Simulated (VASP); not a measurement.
# C (P6_3/mmc) in VASP: settings compared

Aim: see how the results for C move with the level of theory and the settings. Levels: r2SCAN, LDA. Tasks: single point.

All numbers are computed with VASP 6.6.1; they aren't measurements. Logs are shortened: lines on timing, memory, paths and dates and some standing lists are left out, and cuts for length are marked.

## Step 1: The cell of the first run

It takes space group P6_3/mmc (No. 194, hexagonal). Conventional cell: a = 2.101 Å, b = 2.101 Å, c = 3.494 Å, α = 90.00°, β = 90.00°, γ = 120.00°. C (site symmetry -6m2) has 12 C at 2.10 to 2.13 Å within 2.8 Å.

## Step 2: Single point, r2SCAN (6.68 Å³/atom)

POSCAR reads:

```
C
1.0
    2.1014103772      0.0000000000      0.0000000000
   -1.0507051886      1.8198747704      0.0000000000
    0.0000000000      0.0000000000      3.4936185238
C
2
Direct
    0.3333333333      0.6666666667      0.2500000000
    0.6666666667      0.3333333333      0.7500000000
```

INCAR.step1 reads:

```
  PREC = Accurate
  ENCUT = 660
  ISMEAR = -1
  SIGMA = 0.03
  LREAL = F
  LASPH = T
  NELM = 120
  NBANDS = 11
  GGA = PE
  ALGO = Normal
  EDIFF = 1E-5
  LWAVE = T
  LCHARG = F
  GGA_COMPAT = F
```

INCAR.step2 reads:

```
  PREC = Accurate
  ENCUT = 660
  EDIFF = 1E-6
  ISMEAR = -1
  SIGMA = 0.03
  LREAL = F
  LASPH = T
  NELM = 120
  ALGO = Normal
  ISIF = 2
  LWAVE = F
  LCHARG = F
  METAGGA = R2SCAN
  LMIXTAU = T
  NBANDS = 11
  ISTART = 1
  GGA_COMPAT = F
```

KPOINTS reads:

```
regular mesh
0
Gamma
  17 17 9
```

Potentials or basis: VASP PAW PBE potentials, release 64 (C).

Started as:

```bash
$ cat potpaw_PBE.64/C/POTCAR > POTCAR
$ cp INCAR.step1 INCAR
$ mpirun -np 1 vasp_std > vasp.out
$ cp INCAR.step2 INCAR
$ mpirun -np 1 vasp_std > vasp.out
```

OUTCAR:

```text
PREC = Accurate
   ENCUT = 660
   EDIFF = 1E-6
   ISMEAR = -1
   LREAL = F
   LASPH = T
   NELM = 120
   ISIF = 2
   METAGGA = R2SCAN
   ISTART = 1

 ion  position               nearest neighbor table
   1  0.333  0.667  0.250-
   2  0.667  0.333  0.750-

  LATTYP: Found a hexagonal cell.
 ALAT       =     2.1014103772
 C/A-ratio  =     1.6625113123

  Lattice vectors:

 A1 = (   2.1014103772,   0.0000000000,   0.0000000000)
 A2 = (  -1.0507051886,   1.8198747704,   0.0000000000)
 A3 = (   0.0000000000,   0.0000000000,   3.4936185238)

Analysis of symmetry for initial positions (statically):
=====================================================================
 Subroutine PRICEL returns:
 Original cell was already a primitive cell.

 Routine SETGRP: Setting up the symmetry group for a
 hexagonal supercell.

 Subroutine GETGRP returns: Found 24 space group operations
 (whereof 12 operations were pure point group operations)
 out of a pool of 24 trial point group operations.

The static configuration has the point symmetry D_3d.
 The point group associated with its full space group is D_6h.

Analysis of symmetry for dynamics (positions and initial velocities):
=====================================================================
 Subroutine PRICEL returns:
 Original cell was already a primitive cell.

 Routine SETGRP: Setting up the symmetry group for a
 hexagonal supercell.

 Subroutine GETGRP returns: Found 24 space group operations
 (whereof 12 operations were pure point group operations)
 out of a pool of 24 trial point group operations.

The dynamic configuration has the point symmetry D_3d.
 The point group associated with its full space group is D_6h.

 Subroutine INISYM returns: Found 24 space group operations
 (whereof 12 operations are pure point group operations),
 and found     1 'primitive' translations

----------------------------------------------------------------------------------------

                                     Primitive cell

  volume of cell :      13.3607

  direct lattice vectors                    reciprocal lattice vectors
     2.101410377  0.000000000  0.000000000     0.475870877  0.274744179  0.000000000
    -1.050705189  1.819874770  0.000000000     0.000000000  0.549488358  0.000000000
     0.000000000  0.000000000  3.493618524     0.000000000  0.000000000  0.286236174

  length of vectors
     2.101410377  2.101410377  3.493618524     0.549488358  0.549488358  0.286236174

[... 86 lines left out ...]
   ISIF   =      2    stress and relaxation
   ISYM   =      2    0-nonsym 1-usesym 2-fastsym
   POTIM  = 0.5000    time-step for ionic-motion
   TEBEG  =    0.0;   TEEND  =   0.0 temperature during run
   PSTRESS=    0.0 pullay stress
   NELECT =       8.0000    total number of electrons
   NUPDOWN=      -1.0000    fix difference up-down
   EMIN   =  10.00;   EMAX   =-10.00  energy-range for DOS
   EFERMI =   0.00;   METHOD = LEGACY
   ISMEAR =    -1;   SIGMA  =   0.03  broadening in eV -4-tet -1-fermi 0-gaus
   EFERMI_NEDOS =   21; number of points for ismear=-14 and -15
   IALGO  =     38    algorithm
   IMIX   =      4    mixing-type and parameters
     AMIX     =   0.40;   BMIX     =  1.00
     AMIX_MAG =   1.60;   BMIX_MAG =  1.00
  volume/ion in A,a.u.               =       6.68        45.08
  Fermi-wavevector in a.u.,A,eV,Ry     =   1.379840  2.607520 25.904944  1.903960
  Thomas-Fermi vector in A             =   2.504773
   LORBIT       =      0    0 simple, 1 ext, 2 COOP (PROOUT), +10 PAW based schemes
   METAGGA = R2SCAN    functional components
   LHFCALC =     F    Hartree Fock is set to
   AEXX    =    0.0000 exact exchange contribution
   IVDW    =     0    specifies the selected vdW correction
   LEPSILON=     F    determine dielectric tensor
   LRPA    =     F    only Hartree local field effects (RPA)
 non-spin polarized calculation
  energy-cutoff  :      660.00
  volume of cell :       13.36
 maximum number of plane-waves:       549
 NGX is ok and might be reduce to    18

 number of electron       8.0000000 magnetization

 Free energy of the ion-electron system (eV)
  ---------------------------------------------------
  ext. energy  EPLUGINS =         0.00000000
  ---------------------------------------------------
  free energy    TOTEN  =       -10.38670436 eV

  energy without entropy =      -10.38551376  energy(sigma->0) =      -10.38610906

 E-fermi :   8.7832     XC(G=0): -14.2279

 val. band max:        8.7088259308   @ k =   0.2353   0.2353   0.4444
 cond. band min:       8.8041435720   @ k =   0.3529   0.1765   0.4444
 fundamental gap:      0.0953176412
 Fermi energy:         8.7831804591

 k-point     1 :       0.0000    0.0000    0.0000
  band No.  band energies     occupation
      1     -12.3211      2.00000
      2      -2.0204      2.00000
      3      -1.2050      2.00000
      4      16.4760      0.00000
      5      16.4761      0.00000
      6      18.0323      0.00000
      7      18.4027      0.00000
      8      18.4027      0.00000
      9      36.3096      0.00000
     10      39.5081      0.00000
     11      40.3218      0.00000
[... 309 lines left out ...]
 k-point    24 :       0.1765    0.1765    0.0000
  band No.  band energies     occupation
      1      -8.5837      2.00000
      2       1.1461      2.00000
      3       2.5155      2.00000
      4       7.9745      2.00000
      5       9.4374      0.00000
      6      14.4142      0.00000
      7      15.1027      0.00000
      8      15.6249      0.00000
      9      30.4981      0.00000
     10      32.9090      0.00000
     11      35.4862      0.00000

 [... further k-points ...]

------------------------ aborting loop because EDIFF is reached ----------------------------------------

  FORCE on cell =-STRESS in cart. coord.  units (eV):
  Direction    XX          YY          ZZ          XY          YZ          ZX
  --------------------------------------------------------------------------------------
  -------------------------------------------------------------------------------------
  Total        0.7665625      0.7665625      0.8447259     -0.0000000      0.0000000      0.0000000
  in kB       91.9242933     91.9242932    101.2974608     -0.0000000      0.0000000      0.0000000
  external PRESSURE =      95.0486824 kB  Pullay stress =       0.0000000 kB

 VOLUME and BASIS-vectors are now :
 -----------------------------------------------------------------------------
  energy-cutoff  :      660.00
  volume of cell :       13.36
      direct lattice vectors                 reciprocal lattice vectors
     2.101410377  0.000000000  0.000000000     0.475870877  0.274744179  0.000000000
    -1.050705189  1.819874770  0.000000000     0.000000000  0.549488358  0.000000000
     0.000000000  0.000000000  3.493618524     0.000000000  0.000000000  0.286236174

 POSITION                                       TOTAL-FORCE (eV/Angst)
 -----------------------------------------------------------------------------------
     -0.00000      1.21325      0.87340         0.000000      0.000000      0.000000
      1.05071      0.60662      2.62021        -0.000000     -0.000000      0.000000
 -----------------------------------------------------------------------------------
    total drift:                               -0.000000      0.000000      0.000000

  FREE ENERGIE OF THE ION-ELECTRON SYSTEM (eV)
  ---------------------------------------------------
  free  energy   TOTEN  =       -10.3867043623 eV

  energy  without entropy=      -10.3855137600  energy(sigma->0) =      -10.38610906
```

OUTCAR.step1:

```text
PREC = Accurate
   ENCUT = 660
   ISMEAR = -1
   LREAL = F
   LASPH = T
   NELM = 120
[... 558 lines left out ...]
 -----------------------------------------------------------------------------------
     -0.00000      1.21325      0.87340         0.000000     -0.000000      0.000000
      1.05071      0.60662      2.62021        -0.000000      0.000000      0.000000
 -----------------------------------------------------------------------------------
    total drift:                               -0.000000      0.000000      0.000000

  FREE ENERGIE OF THE ION-ELECTRON SYSTEM (eV)
  ---------------------------------------------------
  free  energy   TOTEN  =        -9.4707937740 eV

  energy  without entropy=       -9.4694473844  energy(sigma->0) =       -9.47012058
```

Run time: 75 s. Hardware: 1 thread of Intel Xeon 8481C, shared host; peak memory 0.15 GiB.

What came out:

```
Free energy            : -10.3867 eV
Pressure               : 9.5 GPa
Band gap on the k mesh : zero (bands 4 and 5 overlap by 12.01 eV)
```

Stress tensor (GPa, compression positive):
```
 9.19  0.00  0.00
 0.00  9.19  0.00
 0.00  0.00 10.13
```

Caveat: the cell stands under pressure; the PAW data sets were made with another functional, which shifts forces and pressure a little.

## Step 3: Single point, LDA

This run uses another cell than the first one, of 6.96 Å³/atom.

INCAR reads:

```
  PREC = Accurate
  ENCUT = 600
  EDIFF = 1E-6
  ISMEAR = -1
  SIGMA = 0.03
  LREAL = False
  LASPH = True
  NELM = 120
  ALGO = Normal
  ISIF = 2
  LWAVE = False
  LCHARG = True
  LELF = True
  LVHAR = True
  NBANDS = 11
  GGA_COMPAT = False
```

KPOINTS is that of step 2.

POSCAR reads:

```
C
1.0
    2.1302003983      0.0000000000      0.0000000000
   -1.0651001991      1.8448076601      0.0000000000
    0.0000000000      0.0000000000      3.5414822596
C
2
Direct
    0.3333333333      0.6666666667      0.2500000000
    0.6666666667      0.3333333333      0.7500000000
```

Potentials or basis: VASP PAW LDA potentials, release 64 (C).

Started as:

```bash
$ cat potpaw_LDA.64/C/POTCAR > POTCAR
$ mpirun -np 1 vasp_std > vasp.out
```

OUTCAR:

```text
PREC = Accurate
   ENCUT = 600
   EDIFF = 1E-6
   ISMEAR = -1
   LREAL = False
   LASPH = True
   NELM = 120
   ISIF = 2

 ion  position               nearest neighbor table
   1  0.333  0.667  0.250-
   2  0.667  0.333  0.750-

  LATTYP: Found a hexagonal cell.
 ALAT       =     2.1302003983
 C/A-ratio  =     1.6625113123

  Lattice vectors:

 A1 = (   2.1302003983,   0.0000000000,   0.0000000000)
 A2 = (  -1.0651001991,   1.8448076601,   0.0000000000)
[... 520 lines left out ...]

 [... further k-points ...]

------------------------ aborting loop because EDIFF is reached ----------------------------------------

  FORCE on cell =-STRESS in cart. coord.  units (eV):
  Direction    XX          YY          ZZ          XY          YZ          ZX
  --------------------------------------------------------------------------------------
  -------------------------------------------------------------------------------------
  Total       -0.9729213     -0.9729213     -0.9303045     -0.0000000      0.0000000      0.0000000
  in kB     -112.0035205   -112.0035205   -107.0974322     -0.0000000      0.0000000      0.0000000
  external PRESSURE =    -110.3681577 kB  Pullay stress =       0.0000000 kB

 VOLUME and BASIS-vectors are now :
 -----------------------------------------------------------------------------
  energy-cutoff  :      600.00
  volume of cell :       13.92
      direct lattice vectors                 reciprocal lattice vectors
     2.130200398  0.000000000  0.000000000     0.469439401  0.271030965  0.000000000
    -1.065100199  1.844807660  0.000000000     0.000000000  0.542061930  0.000000000
     0.000000000  0.000000000  3.541482260     0.000000000  0.000000000  0.282367643

 POSITION                                       TOTAL-FORCE (eV/Angst)
 -----------------------------------------------------------------------------------
     -0.00000      1.22987      0.88537        -0.000000      0.000000      0.000000
      1.06510      0.61494      2.65611         0.000000     -0.000000      0.000000
 -----------------------------------------------------------------------------------
    total drift:                               -0.000000      0.000000     -0.000000

  FREE ENERGIE OF THE ION-ELECTRON SYSTEM (eV)
  ---------------------------------------------------
  free  energy   TOTEN  =       -11.2247072609 eV

  energy  without entropy=      -11.2233688645  energy(sigma->0) =      -11.22403806
```

Run time: 12 s. Hardware: 1 thread of Intel Xeon 8481C, shared host; peak memory 0.13 GiB.

Results:

```yaml
Free_energy: -11.2247 eV
Pressure: -11.0 GPa
Band_gap_on_the_k_mesh: zero (bands 4 and 5 overlap by 10.65 eV)
```

Stress tensor (GPa, compression positive):
```
-11.20   0.00   0.00
  0.00 -11.20   0.00
  0.00   0.00 -10.71
```

Levels at points of the mesh, in eV from the Fermi level:
```
           k point  band 1  band 2  band 3  band 4  band 5  band 6  band 7  band 8
(0.00, 0.00, 0.00)  -19.18   -9.66   -9.12    6.74    6.74    8.10    8.41    8.41
```

Caveat: the cell stands under tension.

## Step 4: Single point, r2SCAN

This run uses another cell than the first one, of 6.96 Å³/atom.

POSCAR is that of step 3.

INCAR.step1 reads:

```
SYSTEM = C
ALGO = Normal ; EDIFF = 1E-5
ENCUT = 660 ; GGA = PE
GGA_COMPAT = .FALSE. ; ISMEAR = -1
LASPH = .TRUE. ; LCHARG = .FALSE.
LREAL = .FALSE. ; LWAVE = .TRUE.
NBANDS = 11 ; NELM = 120
PREC = Accurate ; SIGMA = 0.03
```

INCAR.step2 reads:

```
SYSTEM = C
ALGO = Normal ; EDIFF = 1E-6
ENCUT = 660 ; GGA_COMPAT = .FALSE.
ISIF = 2 ; ISMEAR = -1
ISTART = 1 ; LASPH = .TRUE.
LCHARG = .FALSE. ; LMIXTAU = .TRUE.
LREAL = .FALSE. ; LWAVE = .FALSE.
METAGGA = R2SCAN ; NBANDS = 11
NELM = 120 ; PREC = Accurate
SIGMA = 0.03
```

KPOINTS reads:

```
k-points
0
G
  17 17 9
  0 0 0
```

Potentials or basis: VASP PAW PBE potentials, release 64 (C).

Started as:

```bash
$ cat potpaw_PBE.64/C/POTCAR > POTCAR
$ cp INCAR.step1 INCAR
$ mpirun -np 1 vasp_std > vasp.out
$ cp INCAR.step2 INCAR
$ mpirun -np 1 vasp_std > vasp.out
```

It took 1.8 min on 1 thread of Intel Xeon (Emerald Rapids), shared host; peak memory 0.14 GiB.

It converged, with:

| Property | Result |
| --- | --- |
| Free energy | -10.4079 eV |
| Pressure | 2.3 GPa |
| Band gap on the k mesh | zero (bands 4 and 5 overlap by 11.61 eV) |

Stress tensor (GPa, compression positive):
```
2.06 0.00 0.00
0.00 2.06 0.00
0.00 0.00 2.66
```

Levels at points of the mesh, in eV from the Fermi level:
| k point | band 1 | band 2 | band 3 | band 4 | band 5 | band 6 | band 7 | band 8 |
| --- | --- | --- | --- | --- | --- | --- | --- | --- |
| (0.00, 0.00, 0.00) | -20.51 | -10.65 | -9.54 | 7.41 | 7.41 | 8.89 | 9.25 | 9.25 |

Caveat: the PAW data sets were made with another functional, which shifts forces and pressure a little.

## Step 5: Overview

| level | potentials or basis | cell | cutoff (eV) | gap on the mesh (eV) | pressure (GPa) |
| --- | --- | --- | --- | --- | --- |
| r2SCAN | VASP PAW PBE potentials, release 64 (C) | a = 2.101, b = 2.101, c = 3.494 Å, angles 90.0, 90.0, 120.0°, 2 atoms | 660 | none | 9.5 |
| LDA | VASP PAW LDA potentials, release 64 (C) | a = 2.130, b = 2.130, c = 3.541 Å, angles 90.0, 90.0, 120.0°, 2 atoms | 600 | none | -11.0 |
| r2SCAN | VASP PAW PBE potentials, release 64 (C) | a = 2.130, b = 2.130, c = 3.541 Å, angles 90.0, 90.0, 120.0°, 2 atoms | 660 | none | 2.3 |

Alike in all rows: task single point; no spin polarisation; k mesh 17 × 17 × 9; smearing fermi-dirac 0.03 eV.

Caveats: the PAW data sets were made with another functional, which shifts forces and pressure a little (at least some runs); the cell stands under pressure (at least some runs); the cell stands under tension (at least some runs).

Absolute energies hang on the potentials; compare differences alone.

The gap in the log of VASP goes by the Fermi energy; the results here count the filled bands.